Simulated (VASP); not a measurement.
Input of a VASP 6.6.1 run:

INCAR

```
  PREC = Accurate
  ENCUT = 600
  EDIFF = 1E-6
  ISMEAR = 0
  SIGMA = 0.1
  LREAL = False
  LASPH = True
  NELM = 80
  ALGO = Normal
  ISIF = 3
  LWAVE = False
  LCHARG = False
  GGA = PE
  IBRION = 2
  NSW = 100
  EDIFFG = -0.01
```

The input KPOINTS:

```
regular mesh
0
Gamma
  8 8 4
```

File POSCAR:

```
Ca4AlO
1.0
    4.4900694963      0.0000000000      0.0000000000
    0.0000000000      4.4900694963      0.0000000000
    0.0000000000      0.0000000000      8.9740699861
Ca Al O
4 1 1
Direct
    0.0000000000      0.0000000000      0.6781198325
    0.0000000000      0.0000000000      0.3218801675
    0.5000000000      0.0000000000      0.0000000000
    0.0000000000      0.5000000000      0.0000000000
    0.5000000000      0.5000000000      0.5000000000
    0.0000000000      0.0000000000      0.0000000000
```

Potentials or basis: VASP PAW PBE potentials, release 64 (Ca_sv, Al, O).

Command:

```bash
$ cat potpaw_PBE.64/Ca_sv/POTCAR potpaw_PBE.64/Al/POTCAR potpaw_PBE.64/O/POTCAR > POTCAR
$ mpirun -np 1 vasp_std > vasp.out
```

Q: Predict the space group after relaxing (to 0.1 Å).

A: P4/mmm (No. 123).

Q: What does it give for the band gap on the k mesh?

A: Zero (an odd number of electrons rules out a gap without spin polarisation).

Q: Predict the relaxed volume.

A: 30.76 Å³/atom.

Forces on the atoms (eV/Å):
```
Ca   0.000  0.000 -0.009
Ca   0.000  0.000  0.009
Ca   0.000  0.000  0.000
Ca   0.000  0.000  0.000
Al   0.000  0.000  0.000
O    0.000  0.000  0.000
```

The PBE cell relaxation behind this (6 atoms in its input) needed 33 min of wall time on one MPI rank of Intel Xeon Platinum 8259CL (Skylake/Cascade Lake). The host was shared with other jobs.
